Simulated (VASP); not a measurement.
# Au (P6_3/mmc) in VASP: notebook

Runs on Au. Level: PBEsol. Tasks: single point.

All numbers are computed with VASP 6.6.1; they aren't measurements. Logs are shortened: lines on timing, memory, paths and dates and some standing lists are left out, and cuts for length are marked.

### 1 The cell of the first run

The structure is hexagonal, space group P6_3/mmc (No. 194). The conventional cell has a = 2.987 Å, b = 2.987 Å, c = 4.734 Å, α = 90.00°, β = 90.00°, γ = 120.00°. Au (site symmetry -6m2) has 12 Au at 2.93 to 2.99 Å within 3.9 Å.

This isn't the form of Au at room conditions, which is fcc.

### 2 Single point, PBEsol (strain +0.030 along x and y, -0.030 along z)

File INCAR:

```
PREC = Accurate
ENCUT = 520
EDIFF = 1E-7
ISMEAR = 0
SIGMA = 0.15
LREAL = False
LASPH = True
NELM = 100
ALGO = Fast
ISIF = 2
LWAVE = False
LCHARG = False
GGA = PS
NBANDS = 18
```

File KPOINTS:

```
regular mesh
0
Gamma
  18 18 10
```

File POSCAR:

```
Au
1.0
    2.9869983627      0.0000000000      0.0000000000
   -1.4934991814      2.5868164632      0.0000000000
    0.0000000000      0.0000000000      4.7336000000
Au
2
Direct
    0.3333333333      0.6666666667      0.7500000000
    0.6666666667      0.3333333333      0.2500000000
```

Potentials or basis: VASP PAW PBE potentials, release 64 (Au).

Command:

```sh
$ cat potpaw_PBE.64/Au/POTCAR > POTCAR
$ mpirun -np 1 vasp_std > vasp.out
```

OUTCAR:

```text
PREC = Accurate
   ENCUT = 520
   EDIFF = 1E-7
   ISMEAR = 0
   LREAL = False
   LASPH = True
   NELM = 100
   ISIF = 2
   GGA = PS

 ion  position               nearest neighbor table
   1  0.333  0.667  0.750-   2 2.93   2 2.93   2 2.93   2 2.93   2 2.93   2 2.93
   2  0.667  0.333  0.250-   1 2.93   1 2.93   1 2.93   1 2.93   1 2.93   1 2.93

  LATTYP: Found a hexagonal cell.
 ALAT       =     2.9869983627
 C/A-ratio  =     1.5847347153

  Lattice vectors:

 A1 = (   2.9869983627,   0.0000000000,   0.0000000000)
 A2 = (  -1.4934991814,   2.5868164632,   0.0000000000)
 A3 = (   0.0000000000,   0.0000000000,   4.7336000000)

Analysis of symmetry for initial positions (statically):
=====================================================================
 Subroutine PRICEL returns:
 Original cell was already a primitive cell.

 Routine SETGRP: Setting up the symmetry group for a
 hexagonal supercell.

 Subroutine GETGRP returns: Found 24 space group operations
 (whereof 12 operations were pure point group operations)
 out of a pool of 24 trial point group operations.

The static configuration has the point symmetry D_3d.
 The point group associated with its full space group is D_6h.

Analysis of symmetry for dynamics (positions and initial velocities):
=====================================================================
 Subroutine PRICEL returns:
 Original cell was already a primitive cell.

 Routine SETGRP: Setting up the symmetry group for a
 hexagonal supercell.

 Subroutine GETGRP returns: Found 24 space group operations
 (whereof 12 operations were pure point group operations)
 out of a pool of 24 trial point group operations.

The dynamic configuration has the point symmetry D_3d.
 The point group associated with its full space group is D_6h.

 Subroutine INISYM returns: Found 24 space group operations
 (whereof 12 operations are pure point group operations),
 and found     1 'primitive' translations

----------------------------------------------------------------------------------------

                                     Primitive cell

  volume of cell :      36.5757

  direct lattice vectors                    reciprocal lattice vectors
     2.986998363  0.000000000  0.000000000     0.334784248  0.193287776  0.000000000
    -1.493499181  2.586816463  0.000000000     0.000000000  0.386575551  0.000000000
     0.000000000  0.000000000  4.733600000     0.000000000  0.000000000  0.211255704

  length of vectors
     2.986998363  2.986998363  4.733600000     0.386575551  0.386575551  0.211255704

[... 81 lines left out ...]
   LREAL  =      F    real-space projection
   EDIFFG = 0.1E-05   stopping-criterion for IOM
   NSW    =      0    number of steps for IOM
   IBRION =     -1    ionic relax: 0-MD 1-quasi-New 2-CG
   NFREE  =      0    steps in history (QN), initial steepest desc. (CG)
   ISIF   =      2    stress and relaxation
   ISYM   =      2    0-nonsym 1-usesym 2-fastsym
   POTIM  = 0.5000    time-step for ionic-motion
   TEBEG  =    0.0;   TEEND  =   0.0 temperature during run
   PSTRESS=    0.0 pullay stress
   NELECT =      22.0000    total number of electrons
   NUPDOWN=      -1.0000    fix difference up-down
   EMIN   =  10.00;   EMAX   =-10.00  energy-range for DOS
   EFERMI =   0.00;   METHOD = LEGACY
   ISMEAR =     0;   SIGMA  =   0.15  broadening in eV -4-tet -1-fermi 0-gaus
   EFERMI_NEDOS =   21; number of points for ismear=-14 and -15
   IALGO  =     68    algorithm
   IMIX   =      4    mixing-type and parameters
     AMIX     =   0.40;   BMIX     =  1.00
     AMIX_MAG =   1.60;   BMIX_MAG =  1.00
  volume/ion in A,a.u.               =      18.29       123.41
  Fermi-wavevector in a.u.,A,eV,Ry     =   1.381927  2.611463 25.983337  1.909721
  Thomas-Fermi vector in A             =   2.506666
   LORBIT       =      0    0 simple, 1 ext, 2 COOP (PROOUT), +10 PAW based schemes
   GGA     = PS    functional components
   LHFCALC =     F    Hartree Fock is set to
   AEXX    =    0.0000 exact exchange contribution
   IVDW    =     0    specifies the selected vdW correction
   LEPSILON=     F    determine dielectric tensor
   LRPA    =     F    only Hartree local field effects (RPA)
 non-spin polarized calculation
 RMM-DIIS sequential band-by-band and
 Gauss-broadening in eV      SIGMA  =   0.15
  energy-cutoff  :      520.00
  volume of cell :       36.58
 maximum number of plane-waves:      1014
 NGX is ok and might be reduce to    24

 number of electron      22.0000003 magnetization

 Free energy of the ion-electron system (eV)
  ---------------------------------------------------
  ext. energy  EPLUGINS =         0.00000000
  ---------------------------------------------------
  free energy    TOTEN  =        -7.73197507 eV

  energy without entropy =       -7.72383803  energy(sigma->0) =       -7.72790655

 E-fermi :   8.0505     XC(G=0): -12.4685

 val. band max:        8.0444239058   @ k =   0.4444   0.0556   0.0000
 cond. band min:       8.0687691028   @ k =   0.0556   0.0000   0.0000
 fundamental gap:      0.0243451970
 Fermi energy:         8.0505375461

 k-point     1 :       0.0000    0.0000    0.0000
  band No.  band energies     occupation
      1      -1.0513      2.00000
      2       1.5049      2.00000
      3       3.9431      2.00000
      4       3.9431      2.00000
      5       3.9824      2.00000
      6       4.2850      2.00000
[... 481 lines left out ...]
      5       4.1488      2.00000
      6       4.2296      2.00000
[... 10 lines left out ...]
     17      20.1019      0.00000
     18      22.4491      0.00000

 [... further k-points ...]

------------------------ aborting loop because EDIFF is reached ----------------------------------------

  FORCE on cell =-STRESS in cart. coord.  units (eV):
  Direction    XX          YY          ZZ          XY          YZ          ZX
  --------------------------------------------------------------------------------------
  -------------------------------------------------------------------------------------
  Total       -2.4877884     -2.4877884     -1.7848704      0.0000000     -0.0000000     -0.0000000
  in kB     -108.9762530   -108.9762530    -78.1853003      0.0000000     -0.0000000     -0.0000000
  external PRESSURE =     -98.7126021 kB  Pullay stress =       0.0000000 kB

 VOLUME and BASIS-vectors are now :
 -----------------------------------------------------------------------------
  energy-cutoff  :      520.00
  volume of cell :       36.58
      direct lattice vectors                 reciprocal lattice vectors
     2.986998363  0.000000000  0.000000000     0.334784248  0.193287776  0.000000000
    -1.493499181  2.586816463  0.000000000     0.000000000  0.386575551  0.000000000
     0.000000000  0.000000000  4.733600000     0.000000000  0.000000000  0.211255704

 POSITION                                       TOTAL-FORCE (eV/Angst)
 -----------------------------------------------------------------------------------
     -0.00000      1.72454      3.55020        -0.000000     -0.000000      0.000000
      1.49350      0.86227      1.18340         0.000000      0.000000      0.000000
 -----------------------------------------------------------------------------------
    total drift:                               -0.000000      0.000000     -0.000000

  FREE ENERGIE OF THE ION-ELECTRON SYSTEM (eV)
  ---------------------------------------------------
  free  energy   TOTEN  =        -7.7319750743 eV

  energy  without entropy=       -7.7238380299  energy(sigma->0) =       -7.72790655
```

Run time: 88 s. Hardware: 1 thread of AMD EPYC 7R13 (Zen 3), shared host; peak memory 0.21 GiB.

What came out:

```
Free energy            : -7.7320 eV
Pressure               : -9.9 GPa
Band gap on the k mesh : zero (bands 11 and 12 overlap by 6.32 eV)
```

Caveat: the cell differs from its parent crystal (strain +0.030 along x and y, -0.030 along z); the cell stands under tension; the PAW data sets were made with another functional, which shifts forces and pressure a little; spin-orbit coupling is left out, which moves the levels of the heavy elements.

### 3 Single point, PBEsol (strain +0.015 along x and y, +0.000 along z)

File INCAR:

```
SYSTEM = Au
PREC     = Accurate       ! precision mode
ENCUT    = 520            ! plane-wave cutoff, eV
EDIFF    = 1E-6           ! SCF threshold, eV
ISMEAR   = 0              ! smearing method
SIGMA    = 0.15           ! smearing width, eV
LREAL    = .FALSE.        ! projectors in reciprocal space
LASPH    = .TRUE.         ! aspherical terms in the spheres
NELM     = 80             ! most SCF steps
ALGO     = Fast           ! electronic algorithm
ISIF     = 2              ! what is computed and relaxed
LWAVE    = .FALSE.        ! write WAVECAR
LCHARG   = .TRUE.         ! write CHGCAR
GGA      = PS             ! functional
LELF     = .TRUE.         ! ELF
LVHAR    = .TRUE.       
NBANDS   = 18             ! bands
```

File KPOINTS:

```
Automatic mesh
0
G
  18 18 10
  0 0 0
```

File POSCAR:

```
Au
1.0
    2.9434983866      0.0000000000      0.0000000000
   -1.4717491933      2.5491443788      0.0000000000
    0.0000000000      0.0000000000      4.8800000000
Au
2
Direct
    0.3333333333      0.6666666667      0.7500000000
    0.6666666667      0.3333333333      0.2500000000
```

Potentials or basis: VASP PAW PBE potentials, release 64 (Au).

Command:

```sh
$ cat potpaw_PBE.64/Au/POTCAR > POTCAR
$ mpirun -np 1 vasp_std > vasp.out
```

Run time: 87 s. Hardware: 1 thread of AMD EPYC 7R13 (Zen 3), shared host; peak memory 0.21 GiB.

The run converged. Its results:

```yaml
Free_energy: -7.7429 eV
Pressure: -10.2 GPa
Band_gap_on_the_k_mesh: zero (bands 11 and 12 overlap by 6.39 eV)
```

Stress tensor (GPa, compression positive):
```
-10.52   0.00   0.00
  0.00 -10.52   0.00
  0.00   0.00  -9.62
```

Levels at points of the mesh, in eV from the Fermi level:
```csv
k point,band 8,band 9,band 10,band 11,band 12,band 13,band 14,band 15
"(0.00, 0.00, 0.00)",-3.31,-3.31,-2.04,-2.04,-0.73,2.54,14.56,15.90
"(0.50, 0.00, 0.00)",-1.81,-1.80,-1.63,0.36,1.38,5.66,6.93,7.12
"(0.00, 0.00, 0.50)",-4.20,-2.45,-2.45,-2.45,-2.45,10.45,10.45,14.82
"(0.50, 0.00, 0.50)",-2.22,-1.70,-1.70,0.60,0.60,3.60,3.60,13.10
```

Caveat: the cell differs from its parent crystal (strain +0.015 along x and y, +0.000 along z); the cell stands under tension; the PAW data sets were made with another functional, which shifts forces and pressure a little; spin-orbit coupling is left out, which moves the levels of the heavy elements.

### 4 Single point, PBEsol (strain +0.030 along x and y, -0.015 along z)

File INCAR:

```
PREC = Accurate
ENCUT = 520
EDIFF = 1E-6
ISMEAR = 0
SIGMA = 0.15
LREAL = F
LASPH = T
NELM = 100
ALGO = Fast
ISIF = 2
LWAVE = F
LCHARG = T
GGA = PS
LELF = T
LVHAR = T
NBANDS = 18
```

File KPOINTS:

```
Automatic mesh
0
Gamma
  18 18 10
```

File POSCAR:

```
Au
1.0
    2.9869983627      0.0000000000      0.0000000000
   -1.4934991814      2.5868164632      0.0000000000
    0.0000000000      0.0000000000      4.8068000000
Au
2
Direct
    0.3333333333      0.6666666667      0.7500000000
    0.6666666667      0.3333333333      0.2500000000
```

Potentials or basis: VASP PAW PBE potentials, release 64 (Au).

Command:

```sh
$ cat potpaw_PBE.64/Au/POTCAR > POTCAR
$ mpirun -np 1 vasp_std > vasp.out
```

OUTCAR:

```text
PREC = Accurate
   ENCUT = 520
   EDIFF = 1E-6
   ISMEAR = 0
   LREAL = F
   LASPH = T
   NELM = 100
   ISIF = 2
   GGA = PS

 ion  position               nearest neighbor table
   1  0.333  0.667  0.750-   2 2.96   2 2.96   2 2.96   2 2.96   2 2.96   2 2.96
   2  0.667  0.333  0.250-   1 2.96   1 2.96   1 2.96   1 2.96   1 2.96   1 2.96

  LATTYP: Found a hexagonal cell.
 ALAT       =     2.9869983627
 C/A-ratio  =     1.6092409223

  Lattice vectors:

 A1 = (   2.9869983627,   0.0000000000,   0.0000000000)
 A2 = (  -1.4934991814,   2.5868164632,   0.0000000000)
 A3 = (   0.0000000000,   0.0000000000,   4.8068000000)

Analysis of symmetry for initial positions (statically):
=====================================================================
 Subroutine PRICEL returns:
 Original cell was already a primitive cell.

 Routine SETGRP: Setting up the symmetry group for a
 hexagonal supercell.

 Subroutine GETGRP returns: Found 24 space group operations
 (whereof 12 operations were pure point group operations)
 out of a pool of 24 trial point group operations.

[... 162 lines left out ...]
  free energy    TOTEN  =        -7.70035692 eV

  energy without entropy =       -7.69216839  energy(sigma->0) =       -7.69626265

 E-fermi :   7.8281     XC(G=0): -12.3799

 val. band max:        7.8255788361   @ k =   0.4444   0.0556   0.3000
 cond. band min:       7.8422592433   @ k =   0.4444   0.0556   0.1000
 fundamental gap:      0.0166804072
 Fermi energy:         7.8280744710

 k-point     1 :       0.0000    0.0000    0.0000
  band No.  band energies     occupation
      1      -1.1334      2.00000
      2       1.3621      2.00000
      3       3.7362      2.00000
      4       3.7792      2.00000
      5       3.7792      2.00000
      6       4.0938      2.00000
[... 481 lines left out ...]
      5       4.0214      2.00000
      6       4.0346      2.00000
[... 10 lines left out ...]
     17      19.6876      0.00000
     18      22.1867      0.00000

 [... further k-points ...]

------------------------ aborting loop because EDIFF is reached ----------------------------------------

  FORCE on cell =-STRESS in cart. coord.  units (eV):
  Direction    XX          YY          ZZ          XY          YZ          ZX
  --------------------------------------------------------------------------------------
  -------------------------------------------------------------------------------------
  Total       -2.8523750     -2.8523750     -2.3696970      0.0000000      0.0000000      0.0000000
  in kB     -123.0440311   -123.0440311   -102.2225603      0.0000000      0.0000000      0.0000000
  external PRESSURE =    -116.1035408 kB  Pullay stress =       0.0000000 kB

 VOLUME and BASIS-vectors are now :
 -----------------------------------------------------------------------------
  energy-cutoff  :      520.00
  volume of cell :       37.14
      direct lattice vectors                 reciprocal lattice vectors
     2.986998363  0.000000000  0.000000000     0.334784248  0.193287776  0.000000000
    -1.493499181  2.586816463  0.000000000     0.000000000  0.386575551  0.000000000
     0.000000000  0.000000000  4.806800000     0.000000000  0.000000000  0.208038612

 POSITION                                       TOTAL-FORCE (eV/Angst)
 -----------------------------------------------------------------------------------
     -0.00000      1.72454      3.60510        -0.000000      0.000000      0.000000
      1.49350      0.86227      1.20170         0.000000      0.000000      0.000000
 -----------------------------------------------------------------------------------
    total drift:                               -0.000000      0.000000     -0.000000

  FREE ENERGIE OF THE ION-ELECTRON SYSTEM (eV)
  ---------------------------------------------------
  free  energy   TOTEN  =        -7.7003569162 eV

  energy  without entropy=       -7.6921683880  energy(sigma->0) =       -7.69626265
```

OSZICAR:

```text
N       E                     dE             d eps       ncg     rms          rms(c)
DAV:   1     0.119225766330E+03    0.11923E+03   -0.11606E+04  8000   0.118E+03
DAV:   2    -0.626047010373E+01   -0.12549E+03   -0.11941E+03  8488   0.254E+02
DAV:   3    -0.835269782317E+01   -0.20922E+01   -0.20800E+01  9508   0.329E+01
DAV:   4    -0.836160572276E+01   -0.89079E-02   -0.89069E-02  8874   0.228E+00
DAV:   5    -0.836168732218E+01   -0.81599E-04   -0.81599E-04  8890   0.233E-01    0.104E+01
RMM:   6    -0.773443777734E+01    0.62725E+00   -0.12026E+00  7992   0.806E+00    0.673E+00
RMM:   7    -0.770490743062E+01    0.29530E-01   -0.10248E-01  8231   0.252E+00    0.349E+00
RMM:   8    -0.770053072409E+01    0.43767E-02   -0.10704E-02  8364   0.789E-01    0.555E-01
RMM:   9    -0.770035342103E+01    0.17730E-03   -0.12635E-03  8772   0.266E-01    0.143E-01
RMM:  10    -0.770036358653E+01   -0.10166E-04   -0.15911E-04  8858   0.835E-02    0.118E-01
RMM:  11    -0.770035680378E+01    0.67828E-05   -0.27956E-05  8779   0.392E-02    0.166E-02
RMM:  12    -0.770035691618E+01   -0.11240E-06   -0.38480E-06  7130   0.133E-02
   1 F= -.77003569E+01 E0= -.76962627E+01  d E =-.818853E-02
```

stdout:

```text
POSCAR found type information on POSCAR Au
 POSCAR found :  1 types and       2 ions
 scaLAPACK will be used
 -----------------------------------------------------------------------------
|                                                                             |
|                                                                             |
|     You enforced a specific xc type in the INCAR file but a different       |
|     I HOPE YOU KNOW WHAT YOU ARE DOING!                                     |
|                                                                             |
 -----------------------------------------------------------------------------

 LDA part: xc-table for (Slater+PW92), standard interpolation
 POSCAR, INCAR and KPOINTS ok, starting setup
 FFT: planning ... GRIDC
 FFT: planning ... GRID_SOFT
 FFT: planning ... GRID
 WAVECAR not read
 entering main loop
```

Run time: 91 s. Hardware: 1 thread of AMD EPYC 7R13 (Zen 3), shared host; peak memory 0.21 GiB.

Results:

```
Free energy            : -7.7004 eV
Pressure               : -11.6 GPa
Band gap on the k mesh : zero (bands 11 and 12 overlap by 6.24 eV)
```

Caveat: the cell differs from its parent crystal (strain +0.030 along x and y, -0.015 along z); the cell stands under tension; the PAW data sets were made with another functional, which shifts forces and pressure a little; spin-orbit coupling is left out, which moves the levels of the heavy elements.

(Part 1 of 2 ends here.)

The gap in the log of VASP goes by the Fermi energy; the results here count the filled bands.